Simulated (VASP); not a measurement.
Write the native input for VASP 6.6.1 that does the following.

```
Task                   : single point
Functional             : BLYP
Potentials or basis    : VASP PAW PBE potentials, release 64 (Mn_pv)
Cutoff                 : 520 eV
k mesh                 : 18 × 18 × 18
Occupations            : fermi-dirac, width 0.1 eV
Spin                   : no spin polarisation
Dipole correction      : no
Further INCAR settings : ALGO = Normal; EDIFF = 1e-06; NBANDS = 12
```

The structure of Mn lies in POSCAR:

```
Mn
1.0
   -1.4642174028      1.4642174028      1.4642174028
    1.4642174028     -1.4642174028      1.4642174028
    1.4642174028      1.4642174028     -1.4642174028
Mn
1
Direct
    0.0000000000      0.0000000000      0.0000000000
```

This cell differs from its parent crystal: volume scaled by 1.12.

The input as run:

INCAR

```
AGGAC = 1.0 ; AGGAX = 1.0
ALDAC = 0.0 ; ALDAX = 1.0
ALGO = Normal ; EDIFF = 1E-6
ENCUT = 520 ; GGA = B5
ISIF = 2 ; ISMEAR = -1
LASPH = True ; LCHARG = False
LREAL = False ; LWAVE = False
NBANDS = 12 ; NELM = 80
PREC = Accurate ; SIGMA = 0.1
```

KPOINTS

```
k-points
0
Gamma
  18 18 18
```

Potentials or basis: VASP PAW PBE potentials, release 64 (Mn_pv).

Run with:

```bash
$ cat potpaw_PBE.64/Mn_pv/POTCAR > POTCAR
$ mpirun -np 1 vasp_std > vasp.out
```

It gave:

The pressure is -21.4 GPa.

Caveat: the PAW data sets were made with another functional, which shifts forces and pressure a little; the run has no spin polarisation.

Wall time 19 s on 1 thread of Intel(R) Xeon(R) Platinum 8375C CPU @ 2.90GHz (Ice Lake), with other jobs on the host, peak memory 0.14 GiB.
